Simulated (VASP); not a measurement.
Here is a VASP 6.6.1 calculation.

INCAR

```
SYSTEM = AlP
PREC = Accurate ; ENCUT = 500
EDIFF = 1E-6 ; ISMEAR = 0
SIGMA = 0.02 ; LREAL = .False.
LASPH = .True. ; NELM = 120
ALGO = Normal ; ISIF = 2
LWAVE = .False. ; LCHARG = .False.
GGA = PE ; NBANDS = 11
GGA_COMPAT = .False.
```

Contents of KPOINTS:

```
Automatic mesh
0
Gamma
  8 8 8
  0 0 0
```

File POSCAR:

```
AlP
1.0
    0.0000000000      2.7255000000      2.7255000000
    2.7255000000      0.0000000000      2.7255000000
    2.7255000000      2.7255000000      0.0000000000
Al P
1 1
Direct
   -0.0082553660      0.0082553660      0.0082553660
    0.7500000000      0.7500000000      0.7500000000
```

Potentials or basis: VASP PAW PBE potentials, release 64 (Al, P).

Launch:

```sh
$ cat potpaw_PBE.64/Al/POTCAR potpaw_PBE.64/P/POTCAR > POTCAR
$ mpirun -np 1 vasp_std > vasp.out
```

Task: Estimate the largest force.

Result: 0.465 eV/Å.

Task: Predict the band gap on the k mesh.

Result: 1.44 eV, indirect (least direct gap 3.22 eV).

Task: Estimate the pressure.

Result: 2.7 GPa.

Forces in eV/Å, atoms in the order of the input:
```
Al  -0.465  0.000  0.000
P    0.465  0.000  0.000
```

Caveat: the cell differs from its parent crystal (one atom moved). A k mesh can miss the band edges.

Time and hardware: the PBE single point behind this (2 atoms in its input) needed 58 s (wall time) on one MPI rank of Intel Xeon 8259CL. The host was shared, so the time is rough.
